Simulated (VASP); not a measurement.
# Al (Fm-3m) in VASP: single point with r2SCAN

Aim: the single point of Al with r2SCAN.

All numbers are computed with VASP 6.6.1; they aren't measurements. Logs are shortened: lines on timing, memory, paths and dates and some standing lists are left out, and cuts for length are marked.

**1. The cell of the first run**

The structure is cubic, space group Fm-3m (No. 225). Conventional cell: a = 3.991 Å, b = 3.991 Å, c = 3.991 Å, α = 90.00°, β = 90.00°, γ = 90.00°. Al (site symmetry m-3m) has 12 Al at 2.82 Å within 3.7 Å.

**2. Single point, r2SCAN**

POSCAR

```
Al
1.0
    1.9952603786      1.9952603786      0.0000000000
   -1.9952603786      1.9952603786      0.0000000000
    0.0000000000      1.9952603786      1.9952603786
Al
1
Direct
    0.0000000000      0.0000000000      0.0000000000
```

INCAR.step1

```
SYSTEM = Al
  ALGO = Normal
  EDIFF = 1E-5
  ENCUT = 550
  GGA = PE
  GGA_COMPAT = .FALSE.
  ISMEAR = -1
  LASPH = .TRUE.
  LCHARG = .FALSE.
  LREAL = .FALSE.
  LWAVE = .TRUE.
  NBANDS = 8
  NELM = 120
  PREC = Accurate
  SIGMA = 0.1
```

INCAR.step2

```
SYSTEM = Al
  ALGO = Normal
  EDIFF = 1E-6
  ENCUT = 550
  GGA_COMPAT = .FALSE.
  ISIF = 2
  ISMEAR = -1
  ISTART = 1
  LASPH = .TRUE.
  LCHARG = .FALSE.
  LMIXTAU = .TRUE.
  LREAL = .FALSE.
  LWAVE = .FALSE.
  METAGGA = R2SCAN
  NBANDS = 8
  NELM = 120
  PREC = Accurate
  SIGMA = 0.1
```

KPOINTS

```
k-points
0
G
  14 14 14
  0 0 0
```

Potentials or basis: VASP PAW PBE potentials, release 64 (Al).

The run is started by

```console
cat potpaw_PBE.64/Al/POTCAR > POTCAR
cp INCAR.step1 INCAR
mpirun -np 1 vasp_std > vasp.out
cp INCAR.step2 INCAR
mpirun -np 1 vasp_std > vasp.out
```

OUTCAR:

```text
SYSTEM = Al
   EDIFF = 1E-6
   ENCUT = 550
   ISIF = 2
   ISMEAR = -1
   ISTART = 1
   LASPH = .TRUE.
   LREAL = .FALSE.
   METAGGA = R2SCAN
   NELM = 120
   PREC = Accurate

 ion  position               nearest neighbor table
   1  0.000  0.000  0.000-

  LATTYP: Found a face centered cubic cell.
 ALAT       =     3.9905207572

  Lattice vectors:

 A1 = (   0.0000000000,   1.9952603786,   1.9952603786)
 A2 = (   1.9952603786,   0.0000000000,   1.9952603786)
 A3 = (   1.9952603786,   1.9952603786,   0.0000000000)

Analysis of symmetry for initial positions (statically):
=====================================================================
 Subroutine PRICEL returns:
 Original cell was already a primitive cell.

 Routine SETGRP: Setting up the symmetry group for a
 face centered cubic supercell.

 Subroutine GETGRP returns: Found 48 space group operations
 (whereof 48 operations were pure point group operations)
 out of a pool of 48 trial point group operations.

The static configuration has the point symmetry O_h .

Analysis of symmetry for dynamics (positions and initial velocities):
=====================================================================
 Subroutine PRICEL returns:
 Original cell was already a primitive cell.

 Routine SETGRP: Setting up the symmetry group for a
 face centered cubic supercell.

 Subroutine GETGRP returns: Found 48 space group operations
 (whereof 48 operations were pure point group operations)
 out of a pool of 48 trial point group operations.

The dynamic configuration has the point symmetry O_h .

 Subroutine INISYM returns: Found 48 space group operations
 (whereof 48 operations are pure point group operations),
 and found     1 'primitive' translations

----------------------------------------------------------------------------------------

                                     Primitive cell

  volume of cell :      15.8865

  direct lattice vectors                    reciprocal lattice vectors
     1.995260379  1.995260379  0.000000000     0.250593860  0.250593860 -0.250593860
    -1.995260379  1.995260379  0.000000000    -0.250593860  0.250593860 -0.250593860
     0.000000000  1.995260379  1.995260379     0.000000000  0.000000000  0.501187720

  length of vectors
     2.821724288  2.821724288  2.821724288     0.434041298  0.434041298  0.501187720

  position of ions in fractional coordinates (direct lattice)
     0.000000000  0.000000000  0.000000000

  ion indices of the primitive-cell ions
   primitive index   ion index
                 1           1

----------------------------------------------------------------------------------------

 KPOINTS: k-points

Automatic generation of k-mesh.
 Grid dimensions read from file:
 generate k-points for:   14   14   14

 Generating k-lattice:

  Cartesian coordinates                     Fractional coordinates (reciprocal lattice)
     0.017899561  0.017899561 -0.017899561     0.071428571  0.000000000  0.000000000
    -0.017899561  0.017899561 -0.017899561     0.000000000  0.071428571  0.000000000
     0.000000000  0.000000000  0.035799123     0.000000000  0.000000000  0.071428571

  Length of vectors
     0.031002950  0.031002950  0.035799123

  Shift w.r.t. Gamma in fractional coordinates (k-lattice)
     0.000000000  0.000000000  0.000000000

 Subroutine IBZKPT returns following result:
 ===========================================

 Found    104 irreducible k-points:

 Following reciprocal coordinates:
            Coordinates               Weight
  0.000000  0.000000  0.000000      1.000000
  0.071429  0.000000  0.000000      8.000000
  0.142857  0.000000  0.000000      8.000000
  0.214286  0.000000  0.000000      8.000000
  0.285714  0.000000  0.000000      8.000000
  0.357143  0.000000  0.000000      8.000000
[... 16 lines left out ...]
  0.214286  0.142857  0.000000     24.000000
  0.285714  0.142857  0.000000     24.000000
 [... further k-points ...]
   k-points           NKPTS =    104   k-points in BZ     NKDIM =    104   number of bands    NBANDS=      8
   number of dos      NEDOS =    301   number of ions     NIONS =      1
   total plane-waves  NPLWV =  13824
   dimension x,y,z NGX =    24 NGY =   24 NGZ =   24
   dimension x,y,z NGXF=    48 NGYF=   48 NGZF=   48
   ions per type =               1
   NGX,Y,Z   is equivalent  to a cutoff of  14.14, 14.14, 14.14 a.u.
   NGXF,Y,Z  is equivalent  to a cutoff of  28.28, 28.28, 28.28 a.u.
 SYSTEM =  Al
   PREC   = accura    normal or accurate (medium, high low for compatibility)
   ISTART =      1    job   : 0-new  1-cont  2-samecut
   ICHARG =      0    charge: 1-file 2-atom 10-const
   ISPIN  =      1    spin polarized calculation?
   LNONCOLLINEAR =      F non collinear calculations
   LSORBIT =      F    spin-orbit coupling
   LASPH  =      T    aspherical Exc in radial PAW
   ENCUT  =  550.0 eV  40.42 Ry    6.36 a.u.   5.40  5.40  5.40*2*pi/ulx,y,z
   NELM   =    120;   NELMIN=  2; NELMDL=  0     # of ELM steps
   EDIFF  = 0.1E-05   stopping-criterion for ELM
   LREAL  =      F    real-space projection
   EDIFFG = 0.1E-04   stopping-criterion for IOM
   NSW    =      0    number of steps for IOM
   IBRION =     -1    ionic relax: 0-MD 1-quasi-New 2-CG
   NFREE  =      0    steps in history (QN), initial steepest desc. (CG)
   ISIF   =      2    stress and relaxation
   ISYM   =      2    0-nonsym 1-usesym 2-fastsym
   POTIM  = 0.5000    time-step for ionic-motion
   TEBEG  =    0.0;   TEEND  =   0.0 temperature during run
   PSTRESS=    0.0 pullay stress
   NELECT =       3.0000    total number of electrons
   NUPDOWN=      -1.0000    fix difference up-down
   EMIN   =  10.00;   EMAX   =-10.00  energy-range for DOS
   EFERMI =   0.00;   METHOD = LEGACY
   ISMEAR =    -1;   SIGMA  =   0.10  broadening in eV -4-tet -1-fermi 0-gaus
   EFERMI_NEDOS =   21; number of points for ismear=-14 and -15
   IALGO  =     38    algorithm
   IMIX   =      4    mixing-type and parameters
     AMIX     =   0.40;   BMIX     =  1.00
     AMIX_MAG =   1.60;   BMIX_MAG =  1.00
  volume/ion in A,a.u.               =      15.89       107.21
  Fermi-wavevector in a.u.,A,eV,Ry     =   0.939231  1.774889 12.002441  0.882155
  Thomas-Fermi vector in A             =   2.066522
   LORBIT       =      0    0 simple, 1 ext, 2 COOP (PROOUT), +10 PAW based schemes
   METAGGA = R2SCAN    functional components
   LHFCALC =     F    Hartree Fock is set to
   AEXX    =    0.0000 exact exchange contribution
   IVDW    =     0    specifies the selected vdW correction
   LEPSILON=     F    determine dielectric tensor
   LRPA    =     F    only Hartree local field effects (RPA)
 non-spin polarized calculation
  energy-cutoff  :      550.00
  volume of cell :       15.89
 maximum number of plane-waves:       487
 NGX is ok and might be reduce to    24

 number of electron       3.0000000 magnetization

 Free energy of the ion-electron system (eV)
  ---------------------------------------------------
  ext. energy  EPLUGINS =         0.00000000
  ---------------------------------------------------
  free energy    TOTEN  =        -6.73973770 eV

  energy without entropy =       -6.72712614  energy(sigma->0) =       -6.73343192

 E-fermi :   8.3995     XC(G=0): -11.0483

 val. band max:        8.2982317416   @ k =   0.4286   0.4286   0.2143
 cond. band min:       8.4096014029   @ k =   0.5000   0.2857   0.0000
 fundamental gap:      0.1113696612
 Fermi energy:         8.3995115963

 k-point     1 :       0.0000    0.0000    0.0000
  band No.  band energies     occupation
      1      -3.6928      2.00000
      2      21.9553      0.00000
      3      21.9553      0.00000
      4      21.9553      0.00000
      5      24.1677      0.00000
      6      24.1677      0.00000
      7      24.1677      0.00000
      8      26.0544      0.00000

 k-point     2 :       0.0714    0.0000    0.0000
  band No.  band energies     occupation
      1      -3.5418      2.00000
      2      19.7633      0.00000
      3      21.5694      0.00000
      4      21.5694      0.00000
      5      24.6540      0.00000
      6      24.7941      0.00000
      7      24.7941      0.00000
      8      27.6515      0.00000

 k-point     3 :       0.1429    0.0000    0.0000
  band No.  band energies     occupation
      1      -3.0895      2.00000
      2      16.6540      0.00000
      3      20.9569      0.00000
      4      20.9569      0.00000
      5      24.4734      0.00000
      6      26.0056      0.00000
      7      26.0057      0.00000
      8      27.1798      0.00000

 k-point     4 :       0.2143    0.0000    0.0000
  band No.  band energies     occupation
      1      -2.3391      2.00000
      2      13.6116      0.00000
      3      20.4826      0.00000
      4      20.4826      0.00000
      5      24.1923      0.00000
      6      25.2589      0.00000
      7      25.2589      0.00000
      8      28.0363      0.00000

 k-point     5 :       0.2857    0.0000    0.0000
  band No.  band energies     occupation
      1      -1.2953      2.00000
      2      10.7505      0.00000
      3      20.2227      0.00000
      4      20.2227      0.00000
      5      23.8520      0.00000
      6      23.8520      0.00000
      7      24.0302      0.00000
      8      28.2033      0.00000
[... 177 lines left out ...]
 k-point    22 :       0.1429    0.1429    0.0000
  band No.  band energies     occupation
      1      -2.0899      2.00000
      2      14.4064      0.00000
      3      16.0578      0.00000
      4      23.1567      0.00000
      5      23.5178      0.00000
      6      25.2423      0.00000
      7      25.4165      0.00000
      8      26.2279      0.00000

 k-point    23 :       0.2143    0.1429    0.0000
  band No.  band energies     occupation
      1      -1.1469      2.00000
      2      12.0182      0.00000
      3      15.1377      0.00000
      4      21.5998      0.00000
      5      23.7399      0.00000
      6      23.8034      0.00000
      7      26.6067      0.00000
      8      26.7272      0.00000

 k-point    24 :       0.2857    0.1429    0.0000
  band No.  band energies     occupation
      1       0.0838      2.00000
      2       9.4082      0.00008
      3      14.9036      0.00000
      4      20.2717      0.00000
      5      22.3961      0.00000
      6      23.8280      0.00000
      7      26.7932      0.00000
      8      28.8026      0.00000

 [... further k-points ...]

------------------------ aborting loop because EDIFF is reached ----------------------------------------

  FORCE on cell =-STRESS in cart. coord.  units (eV):
  Direction    XX          YY          ZZ          XY          YZ          ZX
  --------------------------------------------------------------------------------------
  -------------------------------------------------------------------------------------
  Total       -0.0319283     -0.0319283     -0.0319283      0.0000000     -0.0000000      0.0000000
  in kB       -3.2200150     -3.2200150     -3.2200150      0.0000000     -0.0000000      0.0000000
  external PRESSURE =      -3.2200150 kB  Pullay stress =       0.0000000 kB

 VOLUME and BASIS-vectors are now :
 -----------------------------------------------------------------------------
  energy-cutoff  :      550.00
  volume of cell :       15.89
      direct lattice vectors                 reciprocal lattice vectors
     1.995260379  1.995260379  0.000000000     0.250593860  0.250593860 -0.250593860
    -1.995260379  1.995260379  0.000000000    -0.250593860  0.250593860 -0.250593860
     0.000000000  1.995260379  1.995260379     0.000000000  0.000000000  0.501187720

 POSITION                                       TOTAL-FORCE (eV/Angst)
 -----------------------------------------------------------------------------------
      0.00000      0.00000      0.00000         0.000000      0.000000      0.000000
 -----------------------------------------------------------------------------------
    total drift:                                0.000000      0.000000     -0.000000

  FREE ENERGIE OF THE ION-ELECTRON SYSTEM (eV)
  ---------------------------------------------------
  free  energy   TOTEN  =        -6.7397377024 eV

  energy  without entropy=       -6.7271261377  energy(sigma->0) =       -6.73343192
```

Wall time 26 s (1 thread of Intel Xeon 8481C, shared host); peak memory 0.14 GiB.

Results:

```
Free energy            : -6.7397 eV
Pressure               : -0.3 GPa
Band gap on the k mesh : zero (an odd number of electrons rules out a gap without spin polarisation)
```

Levels at points of the mesh, in eV from the Fermi level:
| k point | band 1 | band 2 | band 3 | band 4 | band 5 |
| --- | --- | --- | --- | --- | --- |
| (0.00, 0.00, 0.00) | -12.09 | 13.56 | 13.56 | 13.56 | 15.77 |
| (0.50, 0.00, 0.00) | -5.14 | -4.57 | 12.28 | 12.28 | 12.76 |
| (0.50, 0.50, 0.00) | -3.24 | -1.65 | 5.49 | 6.21 | 6.21 |

Caveat: the PAW data sets were made with another functional, which shifts forces and pressure a little.

The gap in the log of VASP goes by the Fermi energy; the results here count the filled bands.